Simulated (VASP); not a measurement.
# Tm (P6_3/mmc) in VASP: single point with LDA

Aim: the single point of Tm with LDA.

Everything below comes from runs of VASP 6.6.1. Logs are shortened: lines on timing, memory, paths and dates and some standing lists are left out, and cuts for length are marked.

## Step 1: The cell of the first run

Symmetry: P6_3/mmc, No. 194, hexagonal system. The conventional cell has a = 3.411 Å, b = 3.411 Å, c = 5.617 Å, α = 90.00°, β = 90.00°, γ = 120.00°. Within 4.5 Å of Tm (site symmetry -6m2) lie 12 Tm at 3.41 to 3.43 Å.

## Step 2: Single point, LDA

Contents of INCAR:

```
PREC = Accurate
ENCUT = 600
EDIFF = 1E-6
ISMEAR = 0
SIGMA = 0.05
LREAL = F
LASPH = T
NELM = 200
ALGO = Normal
ISIF = 2
LWAVE = F
LCHARG = T
GGA = CA
LELF = T
LVHAR = T
NBANDS = 30
GGA_COMPAT = F
LMAXMIX = 6
```

Contents of KPOINTS:

```
regular mesh
0
Gamma
  14 14 8
```

Contents of POSCAR:

```
Tm
1.0
    3.4113366911      0.0000000000      0.0000000000
   -1.7056683456      2.9543042354      0.0000000000
    0.0000000000      0.0000000000      5.6165579205
Tm
2
Direct
    0.3333333333      0.6666666667      0.7500000000
    0.6666666667      0.3333333333      0.2500000000
```

Potentials or basis: VASP PAW PBE potentials, release 64 (Tm).

Launch:

```bash
> cat potpaw_PBE.64/Tm/POTCAR > POTCAR
> mpirun -np 1 vasp_std > vasp.out
```

OUTCAR:

```text
PREC = Accurate
   ENCUT = 600
   EDIFF = 1E-6
   ISMEAR = 0
   LREAL = F
   LASPH = T
   NELM = 200
   ISIF = 2
   GGA = CA

 ion  position               nearest neighbor table
   1  0.333  0.667  0.750-   2 3.43   2 3.43   2 3.43   2 3.43   2 3.43   2 3.43
   2  0.667  0.333  0.250-   1 3.43   1 3.43   1 3.43   1 3.43   1 3.43   1 3.43

  LATTYP: Found a hexagonal cell.
 ALAT       =     3.4113366911
 C/A-ratio  =     1.6464390440

  Lattice vectors:

 A1 = (   3.4113366911,   0.0000000000,   0.0000000000)
 A2 = (  -1.7056683456,   2.9543042354,   0.0000000000)
 A3 = (   0.0000000000,   0.0000000000,   5.6165579205)

Analysis of symmetry for initial positions (statically):
=====================================================================
 Subroutine PRICEL returns:
 Original cell was already a primitive cell.

 Routine SETGRP: Setting up the symmetry group for a
 hexagonal supercell.

 Subroutine GETGRP returns: Found 24 space group operations
 (whereof 12 operations were pure point group operations)
 out of a pool of 24 trial point group operations.

The static configuration has the point symmetry D_3d.
 The point group associated with its full space group is D_6h.

Analysis of symmetry for dynamics (positions and initial velocities):
=====================================================================
 Subroutine PRICEL returns:
 Original cell was already a primitive cell.

 Routine SETGRP: Setting up the symmetry group for a
 hexagonal supercell.

 Subroutine GETGRP returns: Found 24 space group operations
 (whereof 12 operations were pure point group operations)
 out of a pool of 24 trial point group operations.

The dynamic configuration has the point symmetry D_3d.
 The point group associated with its full space group is D_6h.

 Subroutine INISYM returns: Found 24 space group operations
 (whereof 12 operations are pure point group operations),
 and found     1 'primitive' translations

----------------------------------------------------------------------------------------

                                     Primitive cell

  volume of cell :      56.6044

  direct lattice vectors                    reciprocal lattice vectors
     3.411336691  0.000000000  0.000000000     0.293140223  0.169244587  0.000000000
    -1.705668346  2.954304235  0.000000000     0.000000000  0.338489174  0.000000000
     0.000000000  0.000000000  5.616557921     0.000000000  0.000000000  0.178044990

  length of vectors
     3.411336691  3.411336691  5.616557921     0.338489174  0.338489174  0.178044990

  position of ions in fractional coordinates (direct lattice)
     0.333333333  0.666666667  0.750000000
     0.666666667  0.333333333  0.250000000

  ion indices of the primitive-cell ions
   primitive index   ion index
                 1           1
                 2           2

----------------------------------------------------------------------------------------

 KPOINTS: regular mesh

Automatic generation of k-mesh.
 Grid dimensions read from file:
 generate k-points for:   14   14    8

 Generating k-lattice:

  Cartesian coordinates                     Fractional coordinates (reciprocal lattice)
     0.020938587  0.012088899  0.000000000     0.071428571  0.000000000  0.000000000
     0.000000000  0.024177798  0.000000000     0.000000000  0.071428571  0.000000000
     0.000000000  0.000000000  0.022255624     0.000000000  0.000000000  0.125000000

  Length of vectors
     0.024177798  0.024177798  0.022255624

  Shift w.r.t. Gamma in fractional coordinates (k-lattice)
     0.000000000  0.000000000  0.000000000

 Subroutine IBZKPT returns following result:
 ===========================================

 Found    120 irreducible k-points:

 Following reciprocal coordinates:
            Coordinates               Weight
  0.000000  0.000000  0.000000      1.000000
  0.071429 -0.000000  0.000000      6.000000
  0.142857 -0.000000  0.000000      6.000000
  0.214286 -0.000000  0.000000      6.000000
  0.285714 -0.000000  0.000000      6.000000
  0.357143 -0.000000  0.000000      6.000000
[... 16 lines left out ...]
  0.285714  0.285714  0.000000      6.000000
  0.357143  0.285714  0.000000      6.000000
 [... further k-points ...]
   k-points           NKPTS =    120   k-points in BZ     NKDIM =    120   number of bands    NBANDS=     30
   number of dos      NEDOS =    301   number of ions     NIONS =      2
   total plane-waves  NPLWV =  37632
   dimension x,y,z NGX =    28 NGY =   28 NGZ =   48
   dimension x,y,z NGXF=    56 NGYF=   56 NGZF=   96
   ions per type =               2
   NGX,Y,Z   is equivalent  to a cutoff of  13.65, 13.65, 14.21 a.u.
   NGXF,Y,Z  is equivalent  to a cutoff of  27.29, 27.29, 28.42 a.u.
 SYSTEM =  unknown system
   PREC   = accura    normal or accurate (medium, high low for compatibility)
   ISTART =      0    job   : 0-new  1-cont  2-samecut
   ICHARG =      2    charge: 1-file 2-atom 10-const
   ISPIN  =      1    spin polarized calculation?
   LNONCOLLINEAR =      F non collinear calculations
   LSORBIT =      F    spin-orbit coupling
   LASPH  =      T    aspherical Exc in radial PAW
   ENCUT  =  600.0 eV  44.10 Ry    6.64 a.u.   6.81  6.81 11.22*2*pi/ulx,y,z
   NELM   =    200;   NELMIN=  2; NELMDL= -5     # of ELM steps
   EDIFF  = 0.1E-05   stopping-criterion for ELM
   LREAL  =      F    real-space projection
   EDIFFG = 0.1E-04   stopping-criterion for IOM
   NSW    =      0    number of steps for IOM
   IBRION =     -1    ionic relax: 0-MD 1-quasi-New 2-CG
   NFREE  =      0    steps in history (QN), initial steepest desc. (CG)
   ISIF   =      2    stress and relaxation
   ISYM   =      2    0-nonsym 1-usesym 2-fastsym
   POTIM  = 0.5000    time-step for ionic-motion
   TEBEG  =    0.0;   TEEND  =   0.0 temperature during run
   PSTRESS=    0.0 pullay stress
   NELECT =      46.0000    total number of electrons
   NUPDOWN=      -1.0000    fix difference up-down
   EMIN   =  10.00;   EMAX   =-10.00  energy-range for DOS
   EFERMI =   0.00;   METHOD = LEGACY
   ISMEAR =     0;   SIGMA  =   0.05  broadening in eV -4-tet -1-fermi 0-gaus
   EFERMI_NEDOS =   21; number of points for ismear=-14 and -15
   IALGO  =     38    algorithm
   IMIX   =      4    mixing-type and parameters
     AMIX     =   0.40;   BMIX     =  1.00
     AMIX_MAG =   1.60;   BMIX_MAG =  1.00
  volume/ion in A,a.u.               =      28.30       190.99
  Fermi-wavevector in a.u.,A,eV,Ry     =   1.527721  2.886974 31.755072  2.333932
  Thomas-Fermi vector in A             =   2.635578
   LORBIT       =      0    0 simple, 1 ext, 2 COOP (PROOUT), +10 PAW based schemes
   GGA     = CA    functional components
   LHFCALC =     F    Hartree Fock is set to
   AEXX    =    0.0000 exact exchange contribution
   IVDW    =     0    specifies the selected vdW correction
   LEPSILON=     F    determine dielectric tensor
   LRPA    =     F    only Hartree local field effects (RPA)
 non-spin polarized calculation
 Gauss-broadening in eV      SIGMA  =   0.05
  energy-cutoff  :      600.00
  volume of cell :       56.60
 maximum number of plane-waves:      1918
 NGX is ok and might be reduce to    28

 number of electron      46.0000002 magnetization

 Free energy of the ion-electron system (eV)
  ---------------------------------------------------
  ext. energy  EPLUGINS =         0.00000000
  ---------------------------------------------------
  free energy    TOTEN  =        -8.78440727 eV

  energy without entropy =       -8.72896628  energy(sigma->0) =       -8.75668677

 E-fermi :   2.0419     XC(G=0): -10.8970

 val. band max:        2.0417360260   @ k =   0.0714  -0.0000   0.3750
 cond. band min:       2.0421055377   @ k =   0.0714  -0.0000   0.5000
 fundamental gap:      0.0003695117
 Fermi energy:         2.0419019444

 k-point     1 :       0.0000    0.0000    0.0000
  band No.  band energies     occupation
      1     -47.3065      2.00000
      2     -47.2461      2.00000
      3     -21.2906      2.00000
      4     -20.5634      2.00000
      5     -20.5634      2.00000
      6     -20.4669      2.00000
[... 22 lines left out ...]
     29       5.8749      0.00000
     30       5.8749      0.00000

 k-point     2 :       0.0714   -0.0000    0.0000
  band No.  band energies     occupation
      1     -47.3037      2.00000
      2     -47.2446      2.00000
      3     -21.2770      2.00000
      4     -20.5971      2.00000
      5     -20.5737      2.00000
      6     -20.4950      2.00000
[... 22 lines left out ...]
     29       5.6998      0.00000
     30       6.0164      0.00000

 k-point     3 :       0.1429   -0.0000    0.0000
  band No.  band energies     occupation
      1     -47.2958      2.00000
      2     -47.2406      2.00000
      3     -21.2373      2.00000
      4     -20.6916      2.00000
      5     -20.6020      2.00000
      6     -20.5917      2.00000
[... 22 lines left out ...]
     29       5.8026      0.00000
     30       6.0694      0.00000

 k-point     4 :       0.2143   -0.0000    0.0000
  band No.  band energies     occupation
      1     -47.2840      2.00000
      2     -47.2352      2.00000
      3     -21.1760      2.00000
      4     -20.8274      2.00000
      5     -20.7256      2.00000
      6     -20.6413      2.00000
[... 22 lines left out ...]
     29       5.8992      0.00000
     30       6.3319      0.00000

 k-point     5 :       0.2857   -0.0000    0.0000
  band No.  band energies     occupation
      1     -47.2704      2.00000
      2     -47.2297      2.00000
      3     -21.0999      2.00000
      4     -20.9769      2.00000
      5     -20.8670      2.00000
      6     -20.6834      2.00000
[... 22 lines left out ...]
     29       5.5106      0.00000
     30       7.0072      0.00000
[... 526 lines left out ...]
     29       4.9270      0.00000
     30       7.7720      0.00000

 k-point    22 :       0.3571    0.2143    0.0000
  band No.  band energies     occupation
      1     -47.2363      2.00000
      2     -47.2237      2.00000
      3     -21.1448      2.00000
      4     -21.0259      2.00000
      5     -20.8898      2.00000
      6     -20.8630      2.00000
[... 22 lines left out ...]
     29       5.3375      0.00000
     30       8.2995      0.00000

 k-point    23 :       0.2857    0.2857    0.0000
  band No.  band energies     occupation
      1     -47.2351      2.00000
      2     -47.2240      2.00000
      3     -21.1060      2.00000
      4     -21.0194      2.00000
      5     -20.9066      2.00000
      6     -20.8529      2.00000
[... 22 lines left out ...]
     29       5.3184      0.00000
     30       8.2271      0.00000

 k-point    24 :       0.3571    0.2857    0.0000
  band No.  band energies     occupation
      1     -47.2307      2.00000
      2     -47.2257      2.00000
      3     -21.1023      2.00000
      4     -20.9822      2.00000
      5     -20.9631      2.00000
      6     -20.8216      2.00000
[... 22 lines left out ...]
     29       5.5084      0.00000
     30       8.3582      0.00000

 [... further k-points ...]

------------------------ aborting loop because EDIFF is reached ----------------------------------------

  FORCE on cell =-STRESS in cart. coord.  units (eV):
  Direction    XX          YY          ZZ          XY          YZ          ZX
  --------------------------------------------------------------------------------------
  -------------------------------------------------------------------------------------
  Total       -0.0019679     -0.0019679     -0.2722982      0.0000000      0.0000000      0.0000000
  in kB       -0.0557005     -0.0557005     -7.7073531      0.0000000      0.0000000      0.0000000
  external PRESSURE =      -2.6062513 kB  Pullay stress =       0.0000000 kB

 VOLUME and BASIS-vectors are now :
 -----------------------------------------------------------------------------
  energy-cutoff  :      600.00
  volume of cell :       56.60
      direct lattice vectors                 reciprocal lattice vectors
     3.411336691  0.000000000  0.000000000     0.293140223  0.169244587  0.000000000
    -1.705668346  2.954304235  0.000000000     0.000000000  0.338489174  0.000000000
     0.000000000  0.000000000  5.616557921     0.000000000  0.000000000  0.178044990

 POSITION                                       TOTAL-FORCE (eV/Angst)
 -----------------------------------------------------------------------------------
     -0.00000      1.96954      4.21242         0.000000      0.000000      0.000000
      1.70567      0.98477      1.40414        -0.000000     -0.000000      0.000000
 -----------------------------------------------------------------------------------
    total drift:                                0.000000     -0.000000      0.000000

  FREE ENERGIE OF THE ION-ELECTRON SYSTEM (eV)
  ---------------------------------------------------
  free  energy   TOTEN  =        -8.7844072656 eV

  energy  without entropy=       -8.7289662802  energy(sigma->0) =       -8.75668677
```

Wall time 13 min (1 thread of Intel Xeon 8481C, shared host); peak memory 0.34 GiB.

Results:

* Free energy: -8.7844 eV
* Pressure: -0.3 GPa
* Band gap on the k mesh: zero (bands 23 and 24 overlap by 0.31 eV)

Stress tensor (GPa, compression positive):
```
-0.01  0.00  0.00
 0.00 -0.01  0.00
 0.00  0.00 -0.77
```

Levels at points of the mesh, in eV from the Fermi level:
```
           k point  band 21  band 22  band 23  band 24  band 25  band 26
(0.00, 0.00, 0.00)    -0.03    -0.03     0.01     0.02     1.55     3.01
(0.50, 0.00, 0.00)    -0.06    -0.05    -0.04     0.01     0.06     0.88
(0.00, 0.00, 0.50)    -0.03    -0.03     0.01     0.01     1.81     1.81
(0.50, 0.00, 0.50)    -0.05    -0.05    -0.04    -0.04     0.84     0.84
```

Caveat: the PAW data sets were made with another functional, which shifts forces and pressure a little; spin-orbit coupling is left out, which moves the levels of the heavy elements; semilocal functionals describe open f shells poorly, which spoils levels, moments and volumes. Spin polarisation is off, so any magnetic state and its effect on volume and gap are missing.
